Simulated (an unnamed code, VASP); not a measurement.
VSn3O8: VASP beside the unnamed code

Contents of INCAR:

```
SYSTEM = VSn3O8
ALGO = Normal
EDIFF = 1E-6
ENCUT = 600
GGA = PS
GGA_COMPAT = .FALSE.
ISIF = 2
ISMEAR = 0
ISPIN = 2
LASPH = .TRUE.
LCHARG = .FALSE.
LDAU = .TRUE.
LDAUJ = 0 0 0
LDAUL = 2 -1 -1
LDAUPRINT = 1
LDAUTYPE = 2
LDAUU = 3 0 0
LMAXMIX = 4
LORBIT = 11
LREAL = .FALSE.
LWAVE = .FALSE.
MAGMOM = 1 0 0 0 0 0 0 0 0 0 0 0
NBANDS = 68
NELM = 200
PREC = Accurate
SIGMA = 0.05
```

KPOINTS

```
k-points
0
G
  4 4 3
  0 0 0
```

File POSCAR:

```
VSn3O8
1.0
    4.7373500000      0.0000000000      0.0000000000
    0.0000000000      4.7373500000      0.0000000000
    0.0000000000      0.0000000000      6.3728000000
V Sn O
1 3 8
Direct
    1.0000000000      0.0000000000      1.0000000000
    1.0000000000      0.0000000000      0.5000000000
    0.5000000000      0.5000000000      0.2450939399
    0.5000000000      0.5000000000      0.7549060601
    0.2922349315      0.2922349315      1.0000000000
    0.3075473415      0.3075473415      0.5000000000
    0.1883256379      0.8116743621      0.2370416750
    0.1883256379      0.8116743621      0.7629583250
    0.7077650685      0.7077650685      1.0000000000
    0.6924526585      0.6924526585      0.5000000000
    0.8116743621      0.1883256379      0.2370416750
    0.8116743621      0.1883256379      0.7629583250
```

Input for the unnamed code:

```yaml
crystal:
  lattice:
    - [4.73735, 0.0, 0.0]
    - [0.0, 4.73735, 0.0]
    - [0.0, 0.0, 6.3728]
  atoms:
    - { symbol: V, position: [1.0, 0.0, 1.0], spin: 1.0 }
    - { symbol: Sn, position: [1.0, 0.0, 0.5] }
    - { symbol: Sn, position: [0.5, 0.5, 0.2450939399] }
    - { symbol: Sn, position: [0.5, 0.5, 0.7549060601] }
    - { symbol: O, position: [0.2922349315, 0.2922349315, 1.0] }
    - { symbol: O, position: [0.3075473415, 0.3075473415, 0.5] }
    - { symbol: O, position: [0.1883256379, 0.8116743621, 0.237041675] }
    - { symbol: O, position: [0.1883256379, 0.8116743621, 0.762958325] }
    - { symbol: O, position: [0.7077650685, 0.7077650685, 1.0] }
    - { symbol: O, position: [0.6924526585, 0.6924526585, 0.5] }
    - { symbol: O, position: [0.8116743621, 0.1883256379, 0.237041675] }
    - { symbol: O, position: [0.8116743621, 0.1883256379, 0.762958325] }
basis:
  ecutwfc: 420
  ecutrho_ratio: 4
kpoints:
  mp_grid: { grid: [4, 4, 3] }
hamiltonian:
  xc: pbesol
  hubbard: { sites: [{ site: 0, l: d, u_eff: 3.0 }] }
scf:
  occupations: { method: gaussian, width: 0.05 }
  lower_state_search: "off"
  max_iter: 150
output:
  forces: true
  stress: true
  eigenvalues: true
  populations: true
  hubbard: { sites: [{ site: 0, l: d }] }
magnetization:
  spin_polarized: true
```

Alike in both runs: task single point; functional PBEsol; k mesh 4 × 4 × 3; occupations gaussian, width 0.05 eV; collinear spin; Hubbard terms V d U = 3.0 eV.

|  | VASP | unnamed code |
| --- | --- | --- |
| version | VASP 6.6.1 | unnamed code |
| potentials or method | VASP PAW PBE potentials, release 64 (V_sv, Sn_d, O) | scalar-relativistic, plane waves, PAW |
| plane-wave cutoff (eV) | 600 | 420 |
| valence electrons in the cell | 103 | 103 |

```csv
,VASP,unnamed code,unnamed code less VASP
gap on the k mesh at the Fermi level (eV),1.81,1.70,-0.109
least direct gap on the mesh (eV),1.81,1.81,+0.001
pressure (GPa),-4.8,-5.7,-0.95
"traceless stress, the component that is largest in VASP (GPa)",-0.04,-0.11,-0.069
rms of the force components (eV/Å),0.046,0.010,-0.0367
net moment per atom (μB),0.08,0.08,0.000
size of the moment on the site where the two differ most (μB),1.03,0.85,-0.182
```

VASP's potentials were made for PBE, not for PBEsol. Site moments also hang on the region over which each program counts them. The programs project onto different local orbitals, so the same U acts differently, and such runs can settle in different states. Atom by atom the forces differ by 0.041 eV/Å (rms over components).

Time and hardware:

|  | VASP | unnamed code |
| --- | --- | --- |
| wall time | not given | 6 s |
| run on | 1 core | 8 threads |
| processor | Intel Xeon 8259CL | Arm Neoverse V2 |
| launch command | `mpirun -np 1 vasp_std > vasp.out` | `dft run input.yaml --threads 8 --pin off --max-ram 14336MiB --backend cpu --events-out ev --progress --plain --runs-dir out` |

Each run was timed once on a shared host, so it is rough. A time includes anything else that the run computed. The unnamed code was a development build.
